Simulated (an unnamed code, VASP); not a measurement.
## Two plane-wave programs on Ta

```
Ta
1.0
     5.01620    0.00000    0.00000
    -2.50810    4.34415    0.00000
     0.00000    0.00000    7.72893
Ta
8
Direct
  0.00000 0.32353 0.00000
  0.32353 0.00000 0.00000
  0.67647 0.67647 0.00000
  0.00000 0.67647 0.50000
  0.67647 0.00000 0.50000
  0.32353 0.32353 0.50000
  0.66667 0.33333 0.75000
  0.33333 0.66667 0.25000
```

Change from the starting cell: strain +0.000 along x and y, -0.080 along z, atoms carried along.

Alike in both runs: task single point; functional r2SCAN; k mesh 12 × 12 × 6; occupations gaussian, width 0.15 eV; no spin polarisation.

|  | VASP | unnamed code |
| --- | --- | --- |
| version | VASP 6.6.1 | unnamed code |
| potentials or method | VASP PAW PBE potentials, release 64 (Ta_pv) | scalar-relativistic, plane waves, PAW |
| plane-wave cutoff (eV) | 520 | 500 |
| valence electrons in the cell | 88 | 104 |

|  | VASP | unnamed code | unnamed code less VASP |
| --- | --- | --- | --- |
| gap on the k mesh at the Fermi level (eV) | none | none | - |
| pressure (GPa) | 11.6 | 11.1 | -0.58 |
| traceless stress, the component that is largest in VASP (GPa) | 2.11 | 2.01 | -0.098 |
| rms of the force components (eV/Å) | 0.389 | 0.385 | -0.0042 |

VASP's potentials were made for PBE, not for r2SCAN. Atom by atom the forces differ by 0.004 eV/Å (rms over components). A gap of «none» marks a metal or a gap that the smearing closes. The functional is the same, so the differences come from potentials, cutoffs and numerics. VASP's potentials hold 88 valence electrons a cell and the unnamed code's 104, so a difference there can come from the potentials and not from the codes.

Spin-orbit coupling is off throughout.

Time and hardware:

- unnamed code: 27 s of wall time on 2 threads of an Intel Xeon 6975P-C (Granite Rapids), started by `dft run input.yaml --threads 2 --pin off --max-ram 5120MiB --backend cpu --events-out ev --progress --plain --runs-dir out`.

Each time is that of a single run on a shared host, so it is rough. A time includes anything else that the run computed. The unnamed code was a development build. These times show the scale of the cost.
